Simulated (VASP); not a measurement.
# CaHf7O16 (a cell with a defect): single point with PBE

System: CaHf7O16 (a cell with a defect).

```
Hf Ca O
1.0
    -0.89291    5.21249    5.27760
     4.26871    0.00000    5.27256
     5.16162    5.21249   -0.00503
Hf Ca O
7 1 16
Direct
  0.44275 0.26409 0.01191
  0.93884 0.76853 0.51061
  0.01260 0.77783 0.94211
  0.51003 0.28390 0.44271
  0.05545 0.24078 0.48522
  0.55510 0.73190 0.98171
  0.98734 0.22249 0.05281
  0.48281 0.72661 0.54841
  0.11098 0.85750 0.61166
  0.65024 0.33096 0.08803
  0.10010 0.41773 0.13251
  0.61438 0.92668 0.63794
  0.35378 0.65057 0.91684
  0.86811 0.16109 0.38442
  0.38615 0.11371 0.35393
  0.89670 0.58109 0.86253
  0.30009 0.02026 0.05759
  0.81819 0.52109 0.54959
  0.06195 0.11591 0.80000
  0.56608 0.59950 0.28217
  0.19949 0.48309 0.45181
  0.69879 0.96908 0.95773
  0.44118 0.36014 0.70745
  0.94848 0.88040 0.19582
```

- Program: VASP 6.6.1
- Task: single point
- Functional: PBE
- Potentials or basis: VASP PAW PBE potentials, release 64 (Hf_pv, Ca_sv, O)
- Cutoff: 520 eV
- k mesh: 1 × 1 × 1, shifted
- Occupations: gaussian, width 0.01 eV
- Spin: no spin polarisation

The largest force is 0.244 eV/Å.

Forces on the atoms (eV/Å):
```
Hf  -0.016 -0.018  0.057
Hf  -0.086 -0.045 -0.001
Hf  -0.021 -0.003  0.110
Hf   0.001  0.061  0.102
Hf   0.021  0.093  0.019
Hf  -0.001  0.163  0.050
Hf   0.010 -0.023 -0.088
Ca   0.025 -0.074 -0.036
O    0.136 -0.077 -0.127
O   -0.063 -0.051 -0.013
O   -0.074 -0.009  0.009
O    0.000  0.023 -0.010
O    0.106  0.081 -0.055
O   -0.043  0.003  0.061
O    0.098 -0.143  0.138
O    0.079 -0.012 -0.022
O    0.035  0.030  0.055
O   -0.093  0.195  0.114
O    0.080 -0.140 -0.020
O   -0.086 -0.205 -0.091
O   -0.024 -0.054 -0.062
O   -0.007 -0.070 -0.063
O   -0.052  0.145 -0.120
O   -0.025  0.127 -0.007
```

Levels at points of the mesh, in eV from the Fermi level:
```
           k point  band 87  band 88  band 89  band 90  band 91  band 92
(0.25, 0.25, 0.25)    -0.43    -0.33    -0.10     4.53     4.66     4.72
```

Wall time 4.6 min on 1 thread of Intel Xeon 8481C, with other jobs on the host, peak memory 0.42 GiB.

Caveat: the k points lie up to 0.55 Å⁻¹ apart; the cell carries a net charge on a neutralising background, which shifts energy and pressure; the cell is charged against a uniform background, so pressure and absolute levels hang on convention; spin-orbit coupling is left out, which moves the levels of the heavy elements.
